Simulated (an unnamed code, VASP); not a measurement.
# Mg2B3 in VASP and in the unnamed code

Contents of INCAR:

```
PREC     = Accurate       # precision mode
ENCUT    = 520            # plane-wave cutoff, eV
EDIFF    = 1E-6           # SCF threshold, eV
ISMEAR   = 0              # smearing method
SIGMA    = 0.1            # smearing width, eV
LREAL    = F              # projectors in reciprocal space
LASPH    = T              # aspherical terms in the spheres
NELM     = 100            # most SCF steps
ALGO     = Normal         # electronic algorithm
ISIF     = 2              # what is computed and relaxed
LWAVE    = F              # write WAVECAR
LCHARG   = F              # write CHGCAR
GGA      = PE             # functional
NBANDS   = 14             # bands
```

KPOINTS

```
Automatic mesh
0
Gamma
  6 6 6
```

Contents of POSCAR:

```
Mg2B3
1.0
    1.5123271500      0.8731424900      6.9687019600
   -1.5123271500      0.8731424900      6.9687019600
    0.0000000000     -1.7462849800      6.9687019600
Mg B
2 3
Direct
    0.4007999900      0.4007999900      0.4007999900
    0.5992000100      0.5992000100      0.5992000100
    0.0000000000      0.0000000000      0.0000000000
    0.2117000100      0.2117000100      0.2117000100
    0.7882999900      0.7882999900      0.7882999900
```

Input for the unnamed code:

```yaml
crystal:
  lattice:
    - [1.51232715, 0.87314249, 6.96870196]
    - [-1.51232715, 0.87314249, 6.96870196]
    - [0.0, -1.74628498, 6.96870196]
  atoms:
    - { symbol: Mg, position: [0.40079999, 0.40079999, 0.40079999] }
    - { symbol: Mg, position: [0.59920001, 0.59920001, 0.59920001] }
    - { symbol: B, position: [0.0, 0.0, 0.0] }
    - { symbol: B, position: [0.21170001, 0.21170001, 0.21170001] }
    - { symbol: B, position: [0.78829999, 0.78829999, 0.78829999] }
basis:
  ecutwfc: 420
kpoints:
  mp_grid: { grid: [6, 6, 6] }
hamiltonian:
  xc: pbe
scf:
  occupations: { method: gaussian, width: 0.1 }
  lower_state_search: "off"
output:
  forces: true
  stress: true
  eigenvalues: true
```

Change from the starting cell: species swapped into the Bi2Se3 type (R-3m, No. 166).

Alike in both runs: task single point; functional PBE; k mesh 6 × 6 × 6; occupations gaussian, width 0.1 eV; no spin polarisation.

|  | VASP | unnamed code |
| --- | --- | --- |
| version | VASP 6.6.1 | unnamed code |
| potentials or method | VASP PAW PBE potentials, release 64 (Mg, B) | scalar-relativistic, plane waves, PAW |
| plane-wave cutoff (eV) | 520 | 420 |
| valence electrons in the cell | 13 | 29 |

|  | VASP | unnamed code | unnamed code less VASP |
| --- | --- | --- | --- |
| gap on the k mesh at the Fermi level (eV) | none | none | - |
| rms of the force components (eV/Å) | 2.219 | 2.198 | -0.0208 |

Atom by atom the forces differ by 0.022 eV/Å (rms over components). A gap of «none» marks a metal or a gap that the smearing closes. VASP's potentials hold 13 valence electrons a cell and the unnamed code's 29, so a difference there can come from the potentials and not from the codes.

The k mesh is coarse, so the values compare programs but aren't converged.

How long it took:

- unnamed code: 1.5 s of wall time on 1 thread of an Arm Neoverse V2, started by `dft run input.yaml --threads 1 --pin off --max-ram 2560MiB --backend cpu --events-out ev --progress --plain --runs-dir out`.

Each run was timed once on a shared host, so it is rough. A time includes anything else that the run computed. The unnamed code was a development build. These times show the scale of the cost.
